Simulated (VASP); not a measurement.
# AlN in VASP: single point with PBE+D3(BJ)

Aim: the single point of AlN with PBE+D3(BJ).

All numbers are computed with VASP 6.6.1; they aren't measurements. Logs are shortened: lines on timing, memory, paths and dates and some standing lists are left out, and cuts for length are marked.

**1. The cell of the first run**

The cell holds a slab with vacuum, 4 atoms: a = 3.121 Å, b = 3.121 Å, c = 17.500 Å, α = 90.00°, β = 90.00°, γ = 120.00°.

**2. Single point, PBE+D3(BJ) (layers slid over each other)**

INCAR reads:

```
SYSTEM = AlN
ALGO = Normal
DIPOL = 0.5 0.5 0.381
EDIFF = 1E-6
ENCUT = 520
GGA = PE
GGA_COMPAT = .FALSE.
IDIPOL = 3
ISIF = 2
ISMEAR = 0
IVDW = 12
LASPH = .TRUE.
LCHARG = .TRUE.
LDIPOL = .TRUE.
LELF = .TRUE.
LREAL = .FALSE.
LVACPOTAV = .TRUE.
LVHAR = .TRUE.
LWAVE = .FALSE.
NBANDS = 16
NELM = 120
NELMDL = -8
PREC = Accurate
SIGMA = 0.05
```

KPOINTS reads:

```
k-points
0
G
  9 9 1
  0 0 0
```

POSCAR reads:

```
AlN
1.0
    3.1214343039      0.0000000000      0.0000000000
   -1.5607171520      2.7032414034      0.0000000000
    0.0000000000      0.0000000000     17.5000000000
Al N
2 2
Direct
    0.3333333333      0.6666666667      0.2571428571
    0.6666666667      1.3333333333      0.5057142857
    0.6666666667      0.3333333333      0.2571428571
    0.3333333333      1.6666666667      0.5057142857
```

Potentials or basis: VASP PAW PBE potentials, release 64 (Al, N).

Started as:

```bash
$ cat potpaw_PBE.64/Al/POTCAR potpaw_PBE.64/N/POTCAR > POTCAR
$ mpirun -np 1 vasp_std > vasp.out
```

OUTCAR:

```text
SYSTEM = AlN
   EDIFF = 1E-6
   ENCUT = 520
   GGA = PE
   ISIF = 2
   ISMEAR = 0
   IVDW = 12
   LASPH = .TRUE.
   LREAL = .FALSE.
   NELM = 120
   NELMDL = -8
   PREC = Accurate
 IVDW          = 12

 ion  position               nearest neighbor table
   1  0.333  0.667  0.257-   3 1.80   3 1.80   3 1.80
   2  0.667  0.333  0.506-   4 1.80   4 1.80   4 1.80
   3  0.667  0.333  0.257-   1 1.80   1 1.80   1 1.80
   4  0.333  0.667  0.506-   2 1.80   2 1.80   2 1.80

  LATTYP: Found a hexagonal cell.
 ALAT       =     3.1214343039
 C/A-ratio  =     5.6063970266

  Lattice vectors:

 A1 = (   3.1214343039,   0.0000000000,   0.0000000000)
 A2 = (  -1.5607171520,   2.7032414034,   0.0000000000)
 A3 = (   0.0000000000,   0.0000000000,  17.5000000000)

Analysis of symmetry for initial positions (statically):
=====================================================================
 Subroutine PRICEL returns:
 Original cell was already a primitive cell.

 Routine SETGRP: Setting up the symmetry group for a
 hexagonal supercell.

 Subroutine GETGRP returns: Found 12 space group operations
 (whereof  6 operations were pure point group operations)
 out of a pool of 24 trial point group operations.

The static configuration has the point symmetry C_3v.
 The point group associated with its full space group is D_3d.

Analysis of symmetry for dynamics (positions and initial velocities):
=====================================================================
 Subroutine PRICEL returns:
 Original cell was already a primitive cell.

 Routine SETGRP: Setting up the symmetry group for a
 hexagonal supercell.

 Subroutine GETGRP returns: Found 12 space group operations
 (whereof  6 operations were pure point group operations)
 out of a pool of 24 trial point group operations.

The dynamic configuration has the point symmetry C_3v.
 The point group associated with its full space group is D_3d.

 Subroutine INISYM returns: Found 12 space group operations
 (whereof  6 operations are pure point group operations),
 and found     1 'primitive' translations

----------------------------------------------------------------------------------------

                                     Primitive cell

  volume of cell :     147.6648

  direct lattice vectors                    reciprocal lattice vectors
     3.121434304  0.000000000  0.000000000     0.320365544  0.184963133  0.000000000
    -1.560717152  2.703241403  0.000000000     0.000000000  0.369926267  0.000000000
     0.000000000  0.000000000 17.500000000     0.000000000  0.000000000  0.057142857

  length of vectors
     3.121434304  3.121434304 17.500000000     0.369926267  0.369926267  0.057142857

  position of ions in fractional coordinates (direct lattice)
     0.333333333  0.666666667  0.257142857
     0.666666667  0.333333333  0.505714286
     0.666666667  0.333333333  0.257142857
     0.333333333  0.666666667  0.505714286

  ion indices of the primitive-cell ions
   primitive index   ion index
                 1           1
                 2           2
                 3           3
                 4           4

----------------------------------------------------------------------------------------

 KPOINTS: k-points

Automatic generation of k-mesh.
 Grid dimensions read from file:
 generate k-points for:    9    9    1

 Generating k-lattice:

  Cartesian coordinates                     Fractional coordinates (reciprocal lattice)
     0.035596172  0.020551459  0.000000000     0.111111111  0.000000000  0.000000000
     0.000000000  0.041102919  0.000000000     0.000000000  0.111111111  0.000000000
     0.000000000  0.000000000  0.057142857     0.000000000  0.000000000  1.000000000

  Length of vectors
     0.041102919  0.041102919  0.057142857

  Shift w.r.t. Gamma in fractional coordinates (k-lattice)
     0.000000000  0.000000000  0.000000000

 Subroutine IBZKPT returns following result:
 ===========================================

 Found     12 irreducible k-points:

 Following reciprocal coordinates:
            Coordinates               Weight
  0.000000  0.000000  0.000000      1.000000
  0.111111 -0.000000  0.000000      6.000000
  0.222222 -0.000000  0.000000      6.000000
  0.333333 -0.000000  0.000000      6.000000
  0.444444 -0.000000  0.000000      6.000000
  0.111111  0.111111  0.000000      6.000000
  0.222222  0.111111  0.000000     12.000000
  0.333333  0.111111  0.000000     12.000000
  0.444444  0.111111  0.000000      6.000000
  0.222222  0.222222  0.000000      6.000000
  0.333333  0.222222  0.000000     12.000000
  0.333333  0.333333  0.000000      2.000000
   k-points           NKPTS =     12   k-points in BZ     NKDIM =     12   number of bands    NBANDS=     16
   number of dos      NEDOS =    301   number of ions     NIONS =      4
   total plane-waves  NPLWV =  80640
   dimension x,y,z NGX =    24 NGY =   24 NGZ =  140
   dimension x,y,z NGXF=    48 NGYF=   48 NGZF=  280
   ions per type =               2   2
   NGX,Y,Z   is equivalent  to a cutoff of  12.78, 12.78, 13.30 a.u.
   NGXF,Y,Z  is equivalent  to a cutoff of  25.56, 25.56, 26.60 a.u.
 SYSTEM =  AlN
   PREC   = accura    normal or accurate (medium, high low for compatibility)
   ISTART =      0    job   : 0-new  1-cont  2-samecut
   ICHARG =      2    charge: 1-file 2-atom 10-const
   ISPIN  =      1    spin polarized calculation?
   LNONCOLLINEAR =      F non collinear calculations
   LSORBIT =      F    spin-orbit coupling
   LASPH  =      T    aspherical Exc in radial PAW
   ENCUT  =  520.0 eV  38.22 Ry    6.18 a.u.   5.80  5.80 32.54*2*pi/ulx,y,z
   NELM   =    120;   NELMIN=  2; NELMDL= -8     # of ELM steps
   EDIFF  = 0.1E-05   stopping-criterion for ELM
   LREAL  =      F    real-space projection
   EDIFFG = 0.1E-04   stopping-criterion for IOM
   NSW    =      0    number of steps for IOM
   IBRION =     -1    ionic relax: 0-MD 1-quasi-New 2-CG
   NFREE  =      0    steps in history (QN), initial steepest desc. (CG)
   ISIF   =      2    stress and relaxation
   ISYM   =      2    0-nonsym 1-usesym 2-fastsym
   POTIM  = 0.5000    time-step for ionic-motion
   TEBEG  =    0.0;   TEEND  =   0.0 temperature during run
   PSTRESS=    0.0 pullay stress
   NELECT =      16.0000    total number of electrons
   NUPDOWN=      -1.0000    fix difference up-down
   EMIN   =  10.00;   EMAX   =-10.00  energy-range for DOS
   EFERMI =   0.00;   METHOD = LEGACY
   ISMEAR =     0;   SIGMA  =   0.05  broadening in eV -4-tet -1-fermi 0-gaus
   EFERMI_NEDOS =   21; number of points for ismear=-14 and -15
   IALGO  =     38    algorithm
   IMIX   =      4    mixing-type and parameters
     AMIX     =   0.40;   BMIX     =  1.00
     AMIX_MAG =   1.60;   BMIX_MAG =  1.00
  volume/ion in A,a.u.               =      36.92       249.12
  Fermi-wavevector in a.u.,A,eV,Ry     =   0.780469  1.474873  8.287747  0.609132
  Thomas-Fermi vector in A             =   1.883787
   LORBIT       =      0    0 simple, 1 ext, 2 COOP (PROOUT), +10 PAW based schemes
   GGA     = PE    functional components
   LHFCALC =     F    Hartree Fock is set to
   AEXX    =    0.0000 exact exchange contribution
   IVDW    =    12    specifies the selected vdW correction
   LEPSILON=     F    determine dielectric tensor
   LRPA    =     F    only Hartree local field effects (RPA)
 non-spin polarized calculation
 Gauss-broadening in eV      SIGMA  =   0.05
  energy-cutoff  :      520.00
  volume of cell :      147.66
 maximum number of plane-waves:      4006
 NGX is ok and might be reduce to    24
   NGX = 11   NGY = 11   NGZ = 65

 dipolmoment           0.000000      0.000000      0.000168 electrons x Angstroem

 number of electron      15.9999998 magnetization

 dipolmoment           0.000000      0.000000     -0.000001 electrons x Angstroem

 Free energy of the ion-electron system (eV)
  ---------------------------------------------------
  ext. energy  EPLUGINS =         0.00000000
  ---------------------------------------------------
  free energy    TOTEN  =       -27.76367949 eV

  energy without entropy =      -27.76367949  energy(sigma->0) =      -27.76367949

 E-fermi :  -1.8342     XC(G=0):  -4.3387

 val. band max:       -2.1072199606   @ k =   0.3333   0.3333   0.0000
 cond. band min:       0.4546390508   @ k =   0.0000   0.0000   0.0000
 fundamental gap:      2.5618590114
 Fermi energy:        -1.8341796488

 k-point     1 :       0.0000    0.0000    0.0000
  band No.  band energies     occupation
      1     -15.8086      2.00000
      2     -15.7815      2.00000
      3      -4.6303      2.00000
      4      -4.1122      2.00000
      5      -2.8094      2.00000
      6      -2.8094      2.00000
[... 8 lines left out ...]
     15       6.0665      0.00000
     16       8.1763      0.00000

 k-point     2 :       0.1111   -0.0000    0.0000
  band No.  band energies     occupation
      1     -15.6761      2.00000
      2     -15.6501      2.00000
      3      -4.4558      2.00000
      4      -3.9575      2.00000
      5      -3.4574      2.00000
      6      -3.4329      2.00000
[... 8 lines left out ...]
     15       6.1731      0.00000
     16       8.2480      0.00000

 k-point     3 :       0.2222   -0.0000    0.0000
  band No.  band energies     occupation
      1     -15.3121      2.00000
      2     -15.2895      2.00000
      3      -4.7729      2.00000
      4      -4.7429      2.00000
      5      -3.9436      2.00000
      6      -3.4978      2.00000
[... 8 lines left out ...]
     15       6.6626      0.00000
     16       7.4471      0.00000
[... 134 lines left out ...]
 k-point    11 :       0.3333    0.2222    0.0000
  band No.  band energies     occupation
      1     -14.3123      2.00000
      2     -14.3063      2.00000
      3      -6.3938      2.00000
      4      -6.3741      2.00000
      5      -4.8736      2.00000
      6      -4.8569      2.00000
[... 8 lines left out ...]
     15       6.8143      0.00000
     16       7.8625      0.00000

 k-point    12 :       0.3333    0.3333    0.0000
  band No.  band energies     occupation
      1     -14.2093      2.00000
      2     -14.2093      2.00000
      3      -5.9319      2.00000
      4      -5.9319      2.00000
      5      -5.7278      2.00000
      6      -5.6899      2.00000
[... 8 lines left out ...]
     15       6.9290      0.00000
     16       7.8901      0.00000

------------------------ aborting loop because EDIFF is reached ----------------------------------------

 Edisp (eV)   -0.46635

 E8    (eV) :    -0.1853

  FORCE on cell =-STRESS in cart. coord.  units (eV):
  Direction    XX          YY          ZZ          XY          YZ          ZX
  --------------------------------------------------------------------------------------
  -------------------------------------------------------------------------------------
  Total      -0.07494    -0.07494    -0.54786     0.00000     0.00000     0.00000
  in kB      -0.81315    -0.81315    -5.94436     0.00000     0.00000     0.00000
  external pressure =       -2.52 kB  Pullay stress =        0.00 kB

 VOLUME and BASIS-vectors are now :
 -----------------------------------------------------------------------------
  energy-cutoff  :      520.00
  volume of cell :      147.66
      direct lattice vectors                 reciprocal lattice vectors
     3.121434304  0.000000000  0.000000000     0.320365544  0.184963133  0.000000000
    -1.560717152  2.703241403  0.000000000     0.000000000  0.369926267  0.000000000
     0.000000000  0.000000000 17.500000000     0.000000000  0.000000000  0.057142857

 POSITION                                       TOTAL-FORCE (eV/Angst)
 -----------------------------------------------------------------------------------
     -0.00000      1.80216      4.50000         0.000000      0.000000      0.112333
      1.56072      0.90108      8.85000        -0.000000     -0.000000     -0.112333
      1.56072      0.90108      4.50000        -0.000000     -0.000000      0.006232
     -0.00000      1.80216      8.85000         0.000000     -0.000000     -0.006232
 -----------------------------------------------------------------------------------
    total drift:                                0.000000      0.000000     -0.000025

  FREE ENERGIE OF THE ION-ELECTRON SYSTEM (eV)
  ---------------------------------------------------
  free  energy   TOTEN  =       -28.2300277940 eV

  energy  without entropy=      -28.2300277940  energy(sigma->0) =      -28.23002779

 vacuum level on the upper side and lower side of the slab         3.220         3.220
```

It took 58 s on 1 thread of Intel Xeon 8481C, shared host; peak memory 0.27 GiB.

Results:

```yaml
Free_energy: -28.2300 eV
Largest_force: 0.112 eV/Å
Band_gap_on_the_k_mesh: 2.56 eV (least direct gap 3.26 eV)
Dispersion_energy_per_atom: -0.117 eV
```

Forces on the atoms (eV/Å):
```
Al   0.000  0.000  0.112
Al   0.000  0.000 -0.112
N    0.000  0.000  0.006
N    0.000  0.000 -0.006
```

Levels at points of the mesh, in eV from the valence-band top:
| k point | band 5 | band 6 | band 7 | band 8 | band 9 | band 10 | band 11 | band 12 |
| --- | --- | --- | --- | --- | --- | --- | --- | --- |
| (0.00, 0.00, 0.00) | -0.70 | -0.70 | -0.70 | -0.70 | 2.56 | 3.66 | 4.98 | 5.89 |

Caveat: the cell differs from its parent crystal (layers slid over each other).
